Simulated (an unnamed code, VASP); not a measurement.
# SiC in VASP and in the unnamed code

File INCAR:

```
PREC = Accurate ; ENCUT = 520
EDIFF = 1E-6 ; ISMEAR = 0
SIGMA = 0.04 ; LREAL = False
LASPH = True ; NELM = 120
ALGO = Normal ; ISIF = 2
LWAVE = False ; LCHARG = False
LDIPOL = True ; IDIPOL = 3
DIPOL = 0.5 0.5 0.336 ; GGA = PE
IVDW = 13 ; NBANDS = 11
GGA_COMPAT = False ; NELMDL = -8
```

Contents of KPOINTS:

```
regular mesh
0
Gamma
  12 12 1
```

Contents of POSCAR:

```
SiC
1.0
    3.0664221244      0.0000000000      0.0000000000
   -1.5332110622      2.6555994585      0.0000000000
    0.0000000000      0.0000000000     22.6000000000
Si C
1 1
Direct
    0.3333333333      0.6666666667      0.3358660687
    0.6666666667      0.3333333333      0.3354396145
```

Input for the unnamed code:

```yaml
crystal:
  lattice:
    - [3.0664221244, 0.0, 0.0]
    - [-1.5332110622, 2.6555994585, 0.0]
    - [0.0, 0.0, 22.6]
  atoms:
    - { symbol: Si, position: [0.3333333333, 0.6666666667, 0.3358660687] }
    - { symbol: C, position: [0.6666666667, 0.3333333333, 0.3354396145] }
basis:
  ecutwfc: 420
kpoints:
  mp_grid: { grid: [12, 12, 1] }
hamiltonian:
  xc: pbe
  dispersion: d4
  pseudopotentials: { kind: paw, paw: { folder: soft_1 } }
scf:
  occupations: { method: gaussian, width: 0.04 }
  n_extra_bands: 6
  max_iter: 160
output:
  forces: true
  eigenvalues: true
  write_density: true
  write_potential: true
  elf: true
  volumetric_format: npy
efield:
  axis: 3
  dipole_correction: true
```

Alike in both runs: task single point; functional PBE; dispersion D4; k mesh 12 × 12 × 1; occupations gaussian, width 0.04 eV; no spin polarisation.

|  | VASP | unnamed code |
| --- | --- | --- |
| version | VASP 6.6.1 | unnamed code |
| potentials or method | VASP PAW PBE potentials, release 64 (Si, C), cutoff 520 eV | scalar-relativistic, plane waves, PAW |
| valence electrons in the cell | 8 | 8 |

|  | VASP | unnamed code | unnamed code less VASP |
| --- | --- | --- | --- |
| gap on the k mesh at the Fermi level (eV) | 2.59 | 2.60 | +0.009 |
| least direct gap on the mesh (eV) | 2.65 | 2.65 | +0.009 |
| rms of the force components (eV/Å) | 0.031 | 0.030 | -0.0004 |

Atom by atom the forces differ by 0.000 eV/Å (rms over components). The unnamed code's warnings: dispersion switch in reach, xc potential rough in thin density.

Time and hardware:

- unnamed code: 2.3 s of wall time on 2 threads of an AMD EPYC 7R43 (Zen 3), started by `dft run input.yaml --threads 2 --pin off --max-ram 5120MiB --backend cpu --events-out ev --progress --plain --runs-dir out`.

Each time is that of a single run on a host shared with other jobs, which can slow it. A time includes anything else that the run computed. The unnamed code was a development build. These times show the scale of the cost.
